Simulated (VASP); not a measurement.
A run of VASP 6.6.1:

File INCAR:

```
SYSTEM = Hf2TiO6
ALGO = Normal
EDIFF = 1E-6
ENCUT = 600
GGA = PE
GGA_COMPAT = .FALSE.
ISIF = 2
ISMEAR = 0
LASPH = .TRUE.
LCHARG = .FALSE.
LREAL = .FALSE.
LWAVE = .FALSE.
NBANDS = 44
NELM = 120
PREC = Accurate
SIGMA = 0.02
```

File KPOINTS:

```
k-points
0
G
  12 12 4
  0 0 0
```

File POSCAR:

```
Hf2TiO6
1.0
    3.5656797841      0.0000000000      0.0000000000
   -1.7828398921      3.0879692748      0.0000000000
    0.0000000000      0.0000000000      8.5899029063
Hf Ti O
2 1 6
Direct
    0.6666666667      0.3333333333      0.8244854619
    0.3333333333      0.6666666667      0.1755145381
    0.0000000000      0.0000000000      0.5000000000
    0.0000000000      0.0000000000      0.7376808736
    0.3333333333      0.6666666667      0.4275170750
    0.6666666667      0.3333333333      0.0877434969
    0.6666666667      0.3333333333      0.5724829250
    0.0000000000      0.0000000000      0.2623191264
    0.3333333333      0.6666666667      0.9122565031
```

Potentials or basis: VASP PAW PBE potentials, release 64 (Hf_pv, Ti_sv, O).

Run with:

```bash
$ cat potpaw_PBE.64/Hf_pv/POTCAR potpaw_PBE.64/Ti_sv/POTCAR potpaw_PBE.64/O/POTCAR > POTCAR
$ mpirun -np 1 vasp_std > vasp.out
```

Hardware: 1 thread of Oxide Virtual Turin-like Processor, with other jobs on the host.

Problem. How long does it take, and how much memory?

Solution. Run time: 9.2 min on 1 thread of Oxide Virtual Turin-like Processor (shared host), peak memory 0.4 GiB. Counts: scf iterations 20, k points 69.
